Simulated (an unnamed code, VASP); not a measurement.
**Two plane-wave programs on HfTi3O8**

Contents of INCAR:

```
SYSTEM = HfTi3O8
ALGO = Normal
EDIFF = 1E-6
ENCUT = 520
GGA = PE
ISIF = 2
ISMEAR = 0
KPAR = 2
LASPH = .True.
LCHARG = .False.
LDAU = .True.
LDAUJ = 0 0 0
LDAUL = -1 2 -1
LDAUPRINT = 1
LDAUTYPE = 2
LDAUU = 0 4 0
LMAXMIX = 4
LREAL = .False.
LWAVE = .False.
NBANDS = 59
NELM = 150
PREC = Accurate
SIGMA = 0.02
```

The input KPOINTS:

```
k-points
0
Gamma
  8 8 4
  0 0 0
```

File POSCAR:

```
HfTi3O8
1.0
    2.7379771683     -2.7386159378      0.0024409409
    2.7379771683      2.7386159378      0.0024409409
    0.0060761711      0.0000000000      9.8957295128
Hf Ti O
1 3 8
Direct
    0.1263051792      0.8736948208      0.5000000000
    0.6381793210      0.3618206790      0.0000000000
    0.1280743764      0.4037596127      0.2369257786
    0.5962403873      0.8719256236      0.7630742214
    0.6234255040      0.8736413024      0.9617394475
    0.1268910286      0.3735213474      0.4401727811
    0.6251398661      0.3727216906      0.8002011618
    0.1270547472      0.8717766281      0.2793243659
    0.1263586976      0.3765744960      0.0382605525
    0.6264786526      0.8731089714      0.5598272189
    0.6272783094      0.3748601339      0.1997988382
    0.1282233719      0.8729452528      0.7206756341
```

Input for the unnamed code:

```yaml
crystal:
  lattice:
    - [2.7379771683, -2.7386159378, 0.0024409409]
    - [2.7379771683, 2.7386159378, 0.0024409409]
    - [0.0060761711, 0.0, 9.8957295128]
  atoms:
    - { symbol: Hf, position: [0.1263051792, 0.8736948208, 0.5] }
    - { symbol: Ti, position: [0.638179321, 0.361820679, 0.0] }
    - { symbol: Ti, position: [0.1280743764, 0.4037596127, 0.2369257786] }
    - { symbol: Ti, position: [0.5962403873, 0.8719256236, 0.7630742214] }
    - { symbol: O, position: [0.623425504, 0.8736413024, 0.9617394475] }
    - { symbol: O, position: [0.1268910286, 0.3735213474, 0.4401727811] }
    - { symbol: O, position: [0.6251398661, 0.3727216906, 0.8002011618] }
    - { symbol: O, position: [0.1270547472, 0.8717766281, 0.2793243659] }
    - { symbol: O, position: [0.1263586976, 0.376574496, 0.0382605525] }
    - { symbol: O, position: [0.6264786526, 0.8731089714, 0.5598272189] }
    - { symbol: O, position: [0.6272783094, 0.3748601339, 0.1997988382] }
    - { symbol: O, position: [0.1282233719, 0.8729452528, 0.7206756341] }
basis:
  ecutwfc: 420
kpoints:
  mp_grid: { grid: [8, 8, 4] }
  band_path:
    path:
      - [[0.0, 0.0, 0.0], [0.0, 0.0, 0.5], [0.49990866, -0.49990866, 0.5]]
      - [[0.50009134, 0.49990866, 0.5], [0.5, 0.5, 0.5], [0.0, 0.0, 0.0], [0.5, -0.5, 0.0]]
      - [[0.5, 0.0, 0.5], [0.0, 0.0, 0.0], [0.5, 0.0, 0.0]]
    npoints: 10
hamiltonian:
  xc: pbe
  hubbard: { sites: [{ species: Ti, l: d, u_eff: 4.0 }] }
scf:
  occupations: { method: gaussian, width: 0.02 }
  n_extra_bands: 30
output:
  forces: true
  stress: true
  eigenvalues: true
  populations: true
  dos: { projected: true, de: 0.02, nscf_kmesh: { grid: [12, 12, 6] } }
  bader: false
```

Alike in both runs: task single point; functional PBE; k mesh 8 × 8 × 4; occupations gaussian, width 0.02 eV; no spin polarisation; Hubbard terms Ti d U = 4.0 eV.

|  | VASP | unnamed code |
| --- | --- | --- |
| version | VASP 6.6.1 | unnamed code |
| potentials or method | VASP PAW PBE potentials, release 64 (Hf_pv, Ti_sv, O) | scalar-relativistic, plane waves, PAW |
| plane-wave cutoff (eV) | 520 | 420 |
| valence electrons in the cell | 94 | 110 |

```tsv
	VASP	unnamed code	unnamed code less VASP
gap on the k mesh at the Fermi level (eV)	2.76	2.72	-0.037
least direct gap on the mesh (eV)	2.98	2.95	-0.030
pressure (GPa)	4.5	2.1	-2.36
traceless stress, the component that is largest in VASP (GPa)	0.73	0.39	-0.343
rms of the force components (eV/Å)	0.270	0.106	-0.1641
```

The programs project onto different local orbitals, so the same U acts differently, and such runs can settle in different states. Atom by atom the forces differ by 0.176 eV/Å (rms over components). VASP's potentials hold 94 valence electrons a cell and the unnamed code's 110, so a difference there can come from the potentials and not from the codes.

Spin-orbit coupling is off throughout.

How long it took:

|  | unnamed code | VASP |
| --- | --- | --- |
| wall time | 221 s | not given |
| run on | 4 threads | 2 cores (one MPI rank each) |
| processor | Intel Xeon at 2.5 GHz (Skylake/Cascade Lake) | Intel Xeon Platinum 8488C (Sapphire Rapids) |
| launch command | `dft run input.yaml --threads 4 --pin off --max-ram 8192MiB --backend cpu --events-out ev --progress --plain --runs-dir out` | `mpirun -np 2 vasp_std > vasp.out` |

Each time is that of a single run on a shared host, so it is rough. A time includes anything else that the run computed. The unnamed code was a development build. These times show the scale of the cost.
